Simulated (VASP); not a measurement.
# W (Im-3m) in VASP: single point with PBE

Aim: the single point of W with PBE.

Everything below comes from runs of VASP 6.6.1. Logs are shortened: lines on timing, memory, paths and dates and some standing lists are left out, and cuts for length are marked.

## (1) The cell of the first run

The structure is cubic, space group Im-3m (No. 229). Conventional cell: a = 3.184 Å, b = 3.184 Å, c = 3.184 Å, α = 90.00°, β = 90.00°, γ = 90.00°. W (site symmetry m-3m) has 14 W at 2.76 to 3.18 Å within 3.6 Å.

## (2) Single point, PBE

Contents of INCAR:

```
SYSTEM = W
PREC = Accurate
ENCUT = 500
EDIFF = 1E-6
ISMEAR = 0
SIGMA = 0.1
LREAL = .FALSE.
LASPH = .TRUE.
NELM = 120
ALGO = Normal
ISIF = 2
LWAVE = .FALSE.
LCHARG = .TRUE.
GGA = PE
LELF = .TRUE.
LVHAR = .TRUE.
NBANDS = 13
GGA_COMPAT = .FALSE.
```

Contents of KPOINTS:

```
regular mesh
0
G
  18 18 18
  0 0 0
```

Contents of POSCAR:

```
W
1.0
   -1.5918580598      1.5918580598      1.5918580598
    1.5918580598     -1.5918580598      1.5918580598
    1.5918580598      1.5918580598     -1.5918580598
W
1
Direct
    0.0000000000      0.0000000000      0.0000000000
```

Potentials or basis: VASP PAW PBE potentials, release 64 (W_sv).

On the command line:

```sh
> cat potpaw_PBE.64/W_sv/POTCAR > POTCAR
> mpirun -np 1 vasp_std > vasp.out
```

OUTCAR:

```text
SYSTEM = W
   PREC = Accurate
   ENCUT = 500
   EDIFF = 1E-6
   ISMEAR = 0
   LREAL = .FALSE.
   LASPH = .TRUE.
   NELM = 120
   ISIF = 2
   GGA = PE

 ion  position               nearest neighbor table
   1  0.000  0.000  0.000-

  LATTYP: Found a body centered cubic cell.
 ALAT       =     3.1837161196

  Lattice vectors:

 A1 = (  -1.5918580598,   1.5918580598,   1.5918580598)
 A2 = (   1.5918580598,  -1.5918580598,   1.5918580598)
 A3 = (   1.5918580598,   1.5918580598,  -1.5918580598)

Analysis of symmetry for initial positions (statically):
=====================================================================
 Subroutine PRICEL returns:
 Original cell was already a primitive cell.

 Routine SETGRP: Setting up the symmetry group for a
 body centered cubic supercell.

 Subroutine GETGRP returns: Found 48 space group operations
 (whereof 48 operations were pure point group operations)
 out of a pool of 48 trial point group operations.

The static configuration has the point symmetry O_h .

Analysis of symmetry for dynamics (positions and initial velocities):
=====================================================================
 Subroutine PRICEL returns:
 Original cell was already a primitive cell.

 Routine SETGRP: Setting up the symmetry group for a
 body centered cubic supercell.

 Subroutine GETGRP returns: Found 48 space group operations
 (whereof 48 operations were pure point group operations)
 out of a pool of 48 trial point group operations.

The dynamic configuration has the point symmetry O_h .

 Subroutine INISYM returns: Found 48 space group operations
 (whereof 48 operations are pure point group operations),
 and found     1 'primitive' translations

----------------------------------------------------------------------------------------

                                     Primitive cell

  volume of cell :      16.1352

  direct lattice vectors                    reciprocal lattice vectors
    -1.591858060  1.591858060  1.591858060     0.000000000  0.314098356  0.314098356
     1.591858060 -1.591858060  1.591858060     0.314098356  0.000000000  0.314098356
     1.591858060  1.591858060 -1.591858060     0.314098356  0.314098356  0.000000000

  length of vectors
     2.757179038  2.757179038  2.757179038     0.444202155  0.444202155  0.444202155

  position of ions in fractional coordinates (direct lattice)
     0.000000000  0.000000000  0.000000000

  ion indices of the primitive-cell ions
   primitive index   ion index
                 1           1

----------------------------------------------------------------------------------------

 KPOINTS: regular mesh

Automatic generation of k-mesh.
 Grid dimensions read from file:
 generate k-points for:   18   18   18

 Generating k-lattice:

  Cartesian coordinates                     Fractional coordinates (reciprocal lattice)
     0.000000000  0.017449909  0.017449909     0.055555556  0.000000000  0.000000000
     0.017449909  0.000000000  0.017449909     0.000000000  0.055555556  0.000000000
     0.017449909  0.017449909  0.000000000     0.000000000  0.000000000  0.055555556

  Length of vectors
     0.024677898  0.024677898  0.024677898

  Shift w.r.t. Gamma in fractional coordinates (k-lattice)
     0.000000000  0.000000000  0.000000000

 Subroutine IBZKPT returns following result:
 ===========================================

 Found    195 irreducible k-points:

 Following reciprocal coordinates:
            Coordinates               Weight
  0.000000  0.000000  0.000000      1.000000
  0.055556  0.000000  0.000000     12.000000
  0.111111  0.000000  0.000000     12.000000
  0.166667  0.000000  0.000000     12.000000
  0.222222  0.000000  0.000000     12.000000
  0.277778  0.000000  0.000000     12.000000
[... 16 lines left out ...]
  0.333333  0.111111 -0.000000     48.000000
  0.388889  0.111111  0.000000     48.000000
 [... further k-points ...]
   k-points           NKPTS =    195   k-points in BZ     NKDIM =    195   number of bands    NBANDS=     13
   number of dos      NEDOS =    301   number of ions     NIONS =      1
   total plane-waves  NPLWV =   8000
   dimension x,y,z NGX =    20 NGY =   20 NGZ =   20
   dimension x,y,z NGXF=    40 NGYF=   40 NGZF=   40
   ions per type =               1
   NGX,Y,Z   is equivalent  to a cutoff of  12.06, 12.06, 12.06 a.u.
   NGXF,Y,Z  is equivalent  to a cutoff of  24.12, 24.12, 24.12 a.u.
 SYSTEM =  W
   PREC   = accura    normal or accurate (medium, high low for compatibility)
   ISTART =      0    job   : 0-new  1-cont  2-samecut
   ICHARG =      2    charge: 1-file 2-atom 10-const
   ISPIN  =      1    spin polarized calculation?
   LNONCOLLINEAR =      F non collinear calculations
   LSORBIT =      F    spin-orbit coupling
   LASPH  =      T    aspherical Exc in radial PAW
   ENCUT  =  500.0 eV  36.75 Ry    6.06 a.u.   5.03  5.03  5.03*2*pi/ulx,y,z
   NELM   =    120;   NELMIN=  2; NELMDL= -5     # of ELM steps
   EDIFF  = 0.1E-05   stopping-criterion for ELM
   LREAL  =      F    real-space projection
   EDIFFG = 0.1E-04   stopping-criterion for IOM
   NSW    =      0    number of steps for IOM
   IBRION =     -1    ionic relax: 0-MD 1-quasi-New 2-CG
   NFREE  =      0    steps in history (QN), initial steepest desc. (CG)
   ISIF   =      2    stress and relaxation
   ISYM   =      2    0-nonsym 1-usesym 2-fastsym
   POTIM  = 0.5000    time-step for ionic-motion
   TEBEG  =    0.0;   TEEND  =   0.0 temperature during run
   PSTRESS=    0.0 pullay stress
   NELECT =      14.0000    total number of electrons
   NUPDOWN=      -1.0000    fix difference up-down
   EMIN   =  10.00;   EMAX   =-10.00  energy-range for DOS
   EFERMI =   0.00;   METHOD = LEGACY
   ISMEAR =     0;   SIGMA  =   0.10  broadening in eV -4-tet -1-fermi 0-gaus
   EFERMI_NEDOS =   21; number of points for ismear=-14 and -15
   IALGO  =     38    algorithm
   IMIX   =      4    mixing-type and parameters
     AMIX     =   0.40;   BMIX     =  1.00
     AMIX_MAG =   1.60;   BMIX_MAG =  1.00
  volume/ion in A,a.u.               =      16.14       108.89
  Fermi-wavevector in a.u.,A,eV,Ry     =   1.561444  2.950702 33.172479  2.438108
  Thomas-Fermi vector in A             =   2.664509
   LORBIT       =      0    0 simple, 1 ext, 2 COOP (PROOUT), +10 PAW based schemes
   GGA     = PE    functional components
   LHFCALC =     F    Hartree Fock is set to
   AEXX    =    0.0000 exact exchange contribution
   IVDW    =     0    specifies the selected vdW correction
   LEPSILON=     F    determine dielectric tensor
   LRPA    =     F    only Hartree local field effects (RPA)
 non-spin polarized calculation
 Gauss-broadening in eV      SIGMA  =   0.10
  energy-cutoff  :      500.00
  volume of cell :       16.14
 maximum number of plane-waves:       420
   NGX =  9   NGY =  9   NGZ =  9

 number of electron      14.0000000 magnetization

 Free energy of the ion-electron system (eV)
  ---------------------------------------------------
  ext. energy  EPLUGINS =         0.00000000
  ---------------------------------------------------
  free energy    TOTEN  =       -12.95107999 eV

  energy without entropy =      -12.94750700  energy(sigma->0) =      -12.94929350

 E-fermi :  11.1874     XC(G=0): -13.5400

 val. band max:       11.1832962260   @ k =  -0.2778   0.3333   0.2222
 cond. band min:      11.1995624446   @ k =   0.5000   0.5000   0.2222
 fundamental gap:      0.0162662186
 Fermi energy:        11.1874328781

 k-point     1 :       0.0000    0.0000    0.0000
  band No.  band energies     occupation
      1     -63.0132      2.00000
      2     -26.6011      2.00000
      3     -26.6011      2.00000
      4     -26.6011      2.00000
      5       1.6497      2.00000
      6       9.9916      2.00000
      7       9.9916      2.00000
      8       9.9916      2.00000
      9      13.4104      0.00000
     10      13.4104      0.00000
     11      25.6647      0.00000
     12      25.6647      0.00000
     13      25.6647      0.00000

 k-point     2 :       0.0556    0.0000    0.0000
  band No.  band energies     occupation
      1     -63.0096      2.00000
      2     -26.6407      2.00000
      3     -26.6135      2.00000
      4     -26.6013      2.00000
      5       1.7964      2.00000
      6       9.9023      2.00000
      7       9.9718      2.00000
      8      10.1325      2.00000
      9      13.2668      0.00000
     10      13.4113      0.00000
     11      25.7901      0.00000
     12      25.9146      0.00000
     13      26.0227      0.00000

 k-point     3 :       0.1111    0.0000    0.0000
  band No.  band energies     occupation
      1     -62.9989      2.00000
      2     -26.7534      2.00000
      3     -26.6490      2.00000
      4     -26.6018      2.00000
      5       2.2207      2.00000
      6       9.6556      2.00000
      7       9.8859      2.00000
      8      10.5511      2.00000
      9      12.9584      0.00000
     10      13.4209      0.00000
     11      26.1032      0.00000
     12      26.6414      0.00000
     13      26.9346      0.00000

 k-point     4 :       0.1667    0.0000    0.0000
  band No.  band energies     occupation
      1     -62.9825      2.00000
      2     -26.9229      2.00000
      3     -26.7030      2.00000
      4     -26.6026      2.00000
      5       2.8713      2.00000
      6       9.3034      2.00000
      7       9.6911      2.00000
      8      11.2330      0.51914
      9      12.7300      0.00000
     10      13.4565      0.00000
     11      26.3721      0.00000
     12      27.7877      0.00000
     13      27.8970      0.00000

 k-point     5 :       0.2222    0.0000    0.0000
  band No.  band energies     occupation
      1     -62.9623      2.00000
      2     -27.1259      2.00000
      3     -26.7684      2.00000
      4     -26.6036      2.00000
      5       3.6476      2.00000
      6       8.9067      2.00000
      7       9.4469      2.00000
      8      12.1530      0.00000
      9      12.7234      0.00000
     10      13.5360      0.00000
     11      26.1833      0.00000
     12      27.9649      0.00000
     13      29.2816      0.00000
[... 257 lines left out ...]
 k-point    22 :       0.2778    0.1111    0.0000
  band No.  band energies     occupation
      1     -62.9150      2.00000
      2     -27.5274      2.00000
      3     -26.9253      2.00000
      4     -26.6575      2.00000
      5       5.2650      2.00000
      6       8.2201      2.00000
      7       9.2283      2.00000
      8      12.8210      0.00000
      9      14.1116      0.00000
     10      15.1763      0.00000
     11      24.2572      0.00000
     12      25.6848      0.00000
     13      30.0232      0.00000

 k-point    23 :       0.3333    0.1111   -0.0000
  band No.  band energies     occupation
      1     -62.8995      2.00000
      2     -27.6572      2.00000
      3     -26.9885      2.00000
      4     -26.6597      2.00000
      5       5.4474      2.00000
      6       7.9935      2.00000
      7       9.8630      2.00000
      8      13.0950      0.00000
      9      14.2491      0.00000
     10      16.4439      0.00000
     11      22.9930      0.00000
     12      24.4132      0.00000
     13      28.7473      0.00000

 k-point    24 :       0.3889    0.1111    0.0000
  band No.  band energies     occupation
      1     -62.8892      2.00000
      2     -27.7406      2.00000
      3     -27.0299      2.00000
      4     -26.6610      2.00000
      5       5.4550      2.00000
      6       7.8546      2.00000
      7      10.5750      2.00000
      8      13.1764      0.00000
      9      14.4706      0.00000
     10      17.4635      0.00000
     11      21.8627      0.00000
     12      23.6646      0.00000
     13      27.7455      0.00000

 [... further k-points ...]

------------------------ aborting loop because EDIFF is reached ----------------------------------------

  FORCE on cell =-STRESS in cart. coord.  units (eV):
  Direction    XX          YY          ZZ          XY          YZ          ZX
  --------------------------------------------------------------------------------------
  -------------------------------------------------------------------------------------
  Total        0.0433485      0.0433485      0.0433485     -0.0000000      0.0000000     -0.0000000
  in kB        4.3043887      4.3043887      4.3043887     -0.0000000      0.0000000     -0.0000000
  external PRESSURE =       4.3043887 kB  Pullay stress =       0.0000000 kB

 VOLUME and BASIS-vectors are now :
 -----------------------------------------------------------------------------
  energy-cutoff  :      500.00
  volume of cell :       16.14
      direct lattice vectors                 reciprocal lattice vectors
    -1.591858060  1.591858060  1.591858060     0.000000000  0.314098356  0.314098356
     1.591858060 -1.591858060  1.591858060     0.314098356  0.000000000  0.314098356
     1.591858060  1.591858060 -1.591858060     0.314098356  0.314098356  0.000000000

 POSITION                                       TOTAL-FORCE (eV/Angst)
 -----------------------------------------------------------------------------------
      0.00000      0.00000      0.00000        -0.000000      0.000000      0.000000
 -----------------------------------------------------------------------------------
    total drift:                                0.000000     -0.000000      0.000000

  FREE ENERGIE OF THE ION-ELECTRON SYSTEM (eV)
  ---------------------------------------------------
  free  energy   TOTEN  =       -12.9510799903 eV

  energy  without entropy=      -12.9475070007  energy(sigma->0) =      -12.94929350
```

Wall time 16 s (1 thread of Intel Xeon 8481C, shared host); peak memory 0.15 GiB.

What came out:

- Free energy: -12.9511 eV
- Pressure: 0.4 GPa
- Band gap on the k mesh: zero (bands 7 and 8 overlap by 6.24 eV)

Caveat: spin-orbit coupling is left out, which moves the levels of the heavy elements.
